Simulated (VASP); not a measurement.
# Ga4SbAs3 (Cm) in VASP: single point with PBE

Aim: the single point of Ga4SbAs3 with PBE.

Program: VASP 6.6.1. These are calculated values, not measurements. Logs are shortened: lines on timing, memory, paths and dates and some standing lists are left out, and cuts for length are marked.

## 1. The cell of the first run

The structure is monoclinic, space group Cm (No. 8). The conventional cell has a = 13.746 Å, b = 4.151 Å, c = 7.186 Å, α = 90.00°, β = 100.08°, γ = 90.00°. Within 3.3 Å of As (site symmetry m) lie 4 Ga at 2.49 to 2.53 Å. As (site symmetry m) has 4 Ga at 2.49 to 2.53 Å within 3.3 Å. As (site symmetry m) has 4 Ga at 2.47 to 2.51 Å within 3.3 Å. Sb (site symmetry m) has 4 Ga at 2.62 to 2.66 Å within 3.5 Å. Ga (site symmetry m) has 3 As at 2.52 to 2.53 Å and 1 Sb at 2.66 Å within 3.3 Å. Ga (site symmetry m) has 4 As at 2.51 to 2.53 Å within 3.3 Å. Within 3.3 Å of Ga (site symmetry m) lie 3 As at 2.49 to 2.50 Å and 1 Sb at 2.64 Å. Within 3.3 Å of Ga (site symmetry m) lie 2 As at 2.47 to 2.49 Å and 2 Sb at 2.62 Å.

## 2. Single point, PBE

Contents of INCAR:

```
ALGO = Normal
EDIFF = 1E-7
ENCUT = 520
GGA = PE
ISIF = 2
ISMEAR = -1
LASPH = T
LCHARG = F
LREAL = F
LWAVE = F
NBANDS = 46
NELM = 80
PREC = Accurate
SIGMA = 0.02
```

Contents of KPOINTS:

```
k-points
0
Gamma
  6 6 4
```

Contents of POSCAR:

```
Ga4SbAs3
1.0
    6.8731269754     -2.0753309060     -0.0036953480
    6.8731269754      2.0753309060     -0.0036953480
   -1.2534601856      0.0000000000      7.0753890735
As Sb Ga
3 1 4
Direct
    0.0018117069      0.0018117069      0.0060500236
    0.4982667362      0.4982667362      0.4950825634
    0.7494513028      0.7494513028      0.2492678550
    0.2505582401      0.2505582401      0.7501540704
    0.4473644716      0.4473644716      0.8156059417
    0.9349513878      0.9349513878      0.3128841431
    0.1855352026      0.1855352026      0.0753533484
    0.6820609521      0.6820609521      0.5456020544
```

Potentials or basis: VASP PAW PBE potentials, release 64 (As, Sb, Ga_d).

Run with:

```bash
> cat potpaw_PBE.64/As/POTCAR potpaw_PBE.64/Sb/POTCAR potpaw_PBE.64/Ga_d/POTCAR > POTCAR
> mpirun -np 1 vasp_std > vasp.out
```

OUTCAR:

```text
EDIFF = 1E-7
   ENCUT = 520
   GGA = PE
   ISIF = 2
   ISMEAR = -1
   LASPH = T
   LREAL = F
   NELM = 80
   PREC = Accurate

 ion  position               nearest neighbor table
   1  0.002  0.002  0.006-   7 2.49   5 2.53   5 2.53   6 2.53
   2  0.498  0.498  0.495-   8 2.49   5 2.52   6 2.53   6 2.53
   3  0.749  0.749  0.249-   8 2.47   7 2.50   7 2.50   6 2.51
   4  0.251  0.251  0.750-   8 2.62   8 2.62   7 2.64   5 2.66
   5  0.447  0.447  0.816-   2 2.52   1 2.53   1 2.53   4 2.66
   6  0.935  0.935  0.313-   3 2.51   2 2.53   2 2.53   1 2.53
   7  0.186  0.186  0.075-   1 2.49   3 2.50   3 2.50   4 2.64
   8  0.682  0.682  0.546-   3 2.47   2 2.49   4 2.62   4 2.62

  LATTYP: Found a base centered monoclinic cell.
 ALAT       =    13.7462559376
 B/A-ratio  =     0.3019485328
 C/A-ratio  =     0.5227286220
 COS(beta)  =    -0.1749708929

  Lattice vectors:

 A1 = (   6.8731269754,  -2.0753309060,  -0.0036953480)
 A2 = (   6.8731269754,   2.0753309060,  -0.0036953480)
 A3 = (  -1.2534601856,   0.0000000000,   7.0753890735)

Analysis of symmetry for initial positions (statically):
=====================================================================
 Subroutine PRICEL returns:
 Original cell was already a primitive cell.

 Routine SETGRP: Setting up the symmetry group for a
 base centered monoclinic supercell.

 Subroutine GETGRP returns: Found  2 space group operations
 (whereof  2 operations were pure point group operations)
 out of a pool of  4 trial point group operations.

The static configuration has the point symmetry C_1h.

Analysis of symmetry for dynamics (positions and initial velocities):
=====================================================================
 Subroutine PRICEL returns:
 Original cell was already a primitive cell.

 Routine SETGRP: Setting up the symmetry group for a
 base centered monoclinic supercell.

 Subroutine GETGRP returns: Found  2 space group operations
 (whereof  2 operations were pure point group operations)
 out of a pool of  4 trial point group operations.

The dynamic configuration has the point symmetry C_1h.

 Subroutine INISYM returns: Found  2 space group operations
 (whereof  2 operations are pure point group operations),
 and found     1 'primitive' translations

----------------------------------------------------------------------------------------

                                     Primitive cell

  volume of cell :     201.8277

  direct lattice vectors                    reciprocal lattice vectors
     6.873126975 -2.075330906 -0.003695348     0.072754022 -0.240925434  0.012888941
     6.873126975  2.075330906 -0.003695348     0.072754022  0.240925434  0.012888941
    -1.253460186  0.000000000  7.075389074     0.000075996  0.000000000  0.141348447

  length of vectors
     7.179616037  7.179616037  7.185561424     0.252000669  0.252000669  0.141348468

  position of ions in fractional coordinates (direct lattice)
     0.001811707  0.001811707  0.006050024
     0.498266736  0.498266736  0.495082563
     0.749451303  0.749451303  0.249267855
     0.250558240  0.250558240  0.750154070
     0.447364472  0.447364472  0.815605942
     0.934951388  0.934951388  0.312884143
     0.185535203  0.185535203  0.075353348
     0.682060952  0.682060952  0.545602054

  ion indices of the primitive-cell ions
   primitive index   ion index
                 1           1
                 2           2
                 3           3
                 4           4
                 5           5
                 6           6
                 7           7
                 8           8

----------------------------------------------------------------------------------------

 KPOINTS: k-points

Automatic generation of k-mesh.
 Grid dimensions read from file:
 generate k-points for:    6    6    4

 Generating k-lattice:

  Cartesian coordinates                     Fractional coordinates (reciprocal lattice)
     0.012125670 -0.040154239  0.002148157     0.166666667  0.000000000  0.000000000
     0.012125670  0.040154239  0.002148157     0.000000000  0.166666667  0.000000000
     0.000018999  0.000000000  0.035337112     0.000000000  0.000000000  0.250000000

  Length of vectors
     0.042000112  0.042000112  0.035337117

  Shift w.r.t. Gamma in fractional coordinates (k-lattice)
     0.000000000  0.000000000  0.000000000

 Subroutine IBZKPT returns following result:
 ===========================================

 Found     47 irreducible k-points:

 Following reciprocal coordinates:
            Coordinates               Weight
  0.000000  0.000000  0.000000      1.000000
  0.166667 -0.000000  0.000000      4.000000
  0.333333 -0.000000  0.000000      4.000000
  0.500000  0.000000  0.000000      2.000000
  0.166667  0.166667  0.000000      2.000000
  0.333333  0.166667  0.000000      4.000000
[... 16 lines left out ...]
 -0.333333  0.166667  0.250000      4.000000
 -0.166667  0.166667  0.250000      4.000000
 [... further k-points ...]
   k-points           NKPTS =     47   k-points in BZ     NKDIM =     47   number of bands    NBANDS=     46
   number of dos      NEDOS =    301   number of ions     NIONS =      8
   total plane-waves  NPLWV = 157464
   dimension x,y,z NGX =    54 NGY =   54 NGZ =   54
   dimension x,y,z NGXF=   108 NGYF=  108 NGZF=  108
   ions per type =               3   1   4
   NGX,Y,Z   is equivalent  to a cutoff of  12.50, 12.50, 12.49 a.u.
   NGXF,Y,Z  is equivalent  to a cutoff of  25.01, 25.01, 24.99 a.u.
 SYSTEM =  unknown system
   PREC   = accura    normal or accurate (medium, high low for compatibility)
   ISTART =      0    job   : 0-new  1-cont  2-samecut
   ICHARG =      2    charge: 1-file 2-atom 10-const
   ISPIN  =      1    spin polarized calculation?
   LNONCOLLINEAR =      F non collinear calculations
   LSORBIT =      F    spin-orbit coupling
   LASPH  =      T    aspherical Exc in radial PAW
   ENCUT  =  520.0 eV  38.22 Ry    6.18 a.u.  13.35 13.35 13.36*2*pi/ulx,y,z
   NELM   =     80;   NELMIN=  2; NELMDL= -5     # of ELM steps
   EDIFF  = 0.1E-06   stopping-criterion for ELM
   LREAL  =      F    real-space projection
   EDIFFG = 0.1E-05   stopping-criterion for IOM
   NSW    =      0    number of steps for IOM
   IBRION =     -1    ionic relax: 0-MD 1-quasi-New 2-CG
   NFREE  =      0    steps in history (QN), initial steepest desc. (CG)
   ISIF   =      2    stress and relaxation
   ISYM   =      2    0-nonsym 1-usesym 2-fastsym
   POTIM  = 0.5000    time-step for ionic-motion
   TEBEG  =    0.0;   TEEND  =   0.0 temperature during run
   PSTRESS=    0.0 pullay stress
   NELECT =      72.0000    total number of electrons
   NUPDOWN=      -1.0000    fix difference up-down
   EMIN   =  10.00;   EMAX   =-10.00  energy-range for DOS
   EFERMI =   0.00;   METHOD = LEGACY
   ISMEAR =    -1;   SIGMA  =   0.02  broadening in eV -4-tet -1-fermi 0-gaus
   EFERMI_NEDOS =   21; number of points for ismear=-14 and -15
   IALGO  =     38    algorithm
   IMIX   =      4    mixing-type and parameters
     AMIX     =   0.40;   BMIX     =  1.00
     AMIX_MAG =   1.60;   BMIX_MAG =  1.00
  volume/ion in A,a.u.               =      25.23       170.25
  Fermi-wavevector in a.u.,A,eV,Ry     =   1.161071  2.194106 18.341821  1.348086
  Thomas-Fermi vector in A             =   2.297647
   LORBIT       =      0    0 simple, 1 ext, 2 COOP (PROOUT), +10 PAW based schemes
   GGA     = PE    functional components
   LHFCALC =     F    Hartree Fock is set to
   AEXX    =    0.0000 exact exchange contribution
   IVDW    =     0    specifies the selected vdW correction
   LEPSILON=     F    determine dielectric tensor
   LRPA    =     F    only Hartree local field effects (RPA)
 non-spin polarized calculation
  energy-cutoff  :      520.00
  volume of cell :      201.83
 maximum number of plane-waves:      5464
 NGX is ok and might be reduce to    54
   NGX = 27   NGY = 27   NGZ = 27

 number of electron      71.9999986 magnetization

 Free energy of the ion-electron system (eV)
  ---------------------------------------------------
  ext. energy  EPLUGINS =         0.00000000
  ---------------------------------------------------
  free energy    TOTEN  =       -32.01958825 eV

  energy without entropy =      -32.01929769  energy(sigma->0) =      -32.01944297

 E-fermi :   3.9010     XC(G=0):  -9.2451

 val. band max:        3.8482479673   @ k =   0.1667   0.1667   0.0000
 cond. band min:       3.9347040929   @ k =   0.0000   0.0000   0.0000
 fundamental gap:      0.0864561256
 Fermi energy:         3.9010236304

 k-point     1 :       0.0000    0.0000    0.0000
  band No.  band energies     occupation
      1     -11.1452      2.00000
      2     -11.1293      2.00000
      3     -11.0889      2.00000
      4     -11.0830      2.00000
      5     -11.0727      2.00000
      6     -11.0527      2.00000
[... 38 lines left out ...]
     45       8.1362      0.00000
     46       8.1471      0.00000

 k-point     2 :       0.1667   -0.0000    0.0000
  band No.  band energies     occupation
      1     -11.1442      2.00000
      2     -11.1302      2.00000
      3     -11.0988      2.00000
      4     -11.0779      2.00000
      5     -11.0703      2.00000
      6     -11.0548      2.00000
[... 38 lines left out ...]
     45       7.8801      0.00000
     46       8.2185      0.00000

 k-point     3 :       0.3333   -0.0000    0.0000
  band No.  band energies     occupation
      1     -11.1447      2.00000
      2     -11.1348      2.00000
      3     -11.1110      2.00000
      4     -11.0728      2.00000
      5     -11.0686      2.00000
      6     -11.0542      2.00000
[... 1018 lines left out ...]
     45       8.8144      0.00000
     46       9.1598      0.00000

 k-point    24 :      -0.1667    0.1667    0.2500
  band No.  band energies     occupation
      1     -11.1452      2.00000
      2     -11.1370      2.00000
      3     -11.1098      2.00000
      4     -11.0732      2.00000
      5     -11.0677      2.00000
      6     -11.0532      2.00000
[... 38 lines left out ...]
     45       8.5774      0.00000
     46       9.0818      0.00000

 [... further k-points ...]

------------------------ aborting loop because EDIFF is reached ----------------------------------------

  FORCE on cell =-STRESS in cart. coord.  units (eV):
  Direction    XX          YY          ZZ          XY          YZ          ZX
  --------------------------------------------------------------------------------------
  -------------------------------------------------------------------------------------
  Total        0.1954944      0.1912673      0.1896765      0.0000000      0.0000000     -0.0013807
  in kB        1.5519021      1.5183456      1.5057170      0.0000000      0.0000000     -0.0109609
  external PRESSURE =       1.5253216 kB  Pullay stress =       0.0000000 kB

 VOLUME and BASIS-vectors are now :
 -----------------------------------------------------------------------------
  energy-cutoff  :      520.00
  volume of cell :      201.83
      direct lattice vectors                 reciprocal lattice vectors
     6.873126975 -2.075330906 -0.003695348     0.072754022 -0.240925434  0.012888941
     6.873126975  2.075330906 -0.003695348     0.072754022  0.240925434  0.012888941
    -1.253460186  0.000000000  7.075389074     0.000075996  0.000000000  0.141348447

 POSITION                                       TOTAL-FORCE (eV/Angst)
 -----------------------------------------------------------------------------------
      0.01732      0.00000      0.04279        -0.001720      0.000000      0.001335
      6.22873      0.00000      3.49922        -0.001497      0.000000     -0.000670
      9.98970      0.00000      1.75813         0.001298      0.000000     -0.001007
      2.50395      0.00000      5.30578        -0.000500      0.000000      0.000445
      5.12726      0.00000      5.76742        -0.001146      0.000000     -0.000089
     12.45989      0.00000      2.20687         0.000491      0.000000     -0.000974
      2.45596      0.00000      0.53178         0.001652      0.000000     -0.002791
      8.69189      0.00000      3.85531         0.001421      0.000000      0.003752
 -----------------------------------------------------------------------------------
    total drift:                               -0.000596     -0.000000      0.000142

  FREE ENERGIE OF THE ION-ELECTRON SYSTEM (eV)
  ---------------------------------------------------
  free  energy   TOTEN  =       -32.0195882536 eV

  energy  without entropy=      -32.0192976876  energy(sigma->0) =      -32.01944297
```

Run time: 14 min. Hardware: 1 thread of AMD EPYC 7R43 (Zen 3), shared host; peak memory 0.56 GiB.

Results:

```
Free energy            : -32.0196 eV
Pressure               : 0.2 GPa
Largest force          : 0.004 eV/Å
Band gap on the k mesh : 0.09 eV (least direct gap 0.11 eV)
```

Forces on the atoms (eV/Å):
```
As  -0.002  0.000  0.001
As  -0.001  0.000 -0.001
As   0.001  0.000 -0.001
Sb  -0.001  0.000  0.000
Ga  -0.001  0.000  0.000
Ga   0.000  0.000 -0.001
Ga   0.002  0.000 -0.003
Ga   0.001  0.000  0.004
```

Caveat: spin-orbit coupling is left out, which moves the levels of the heavy elements.
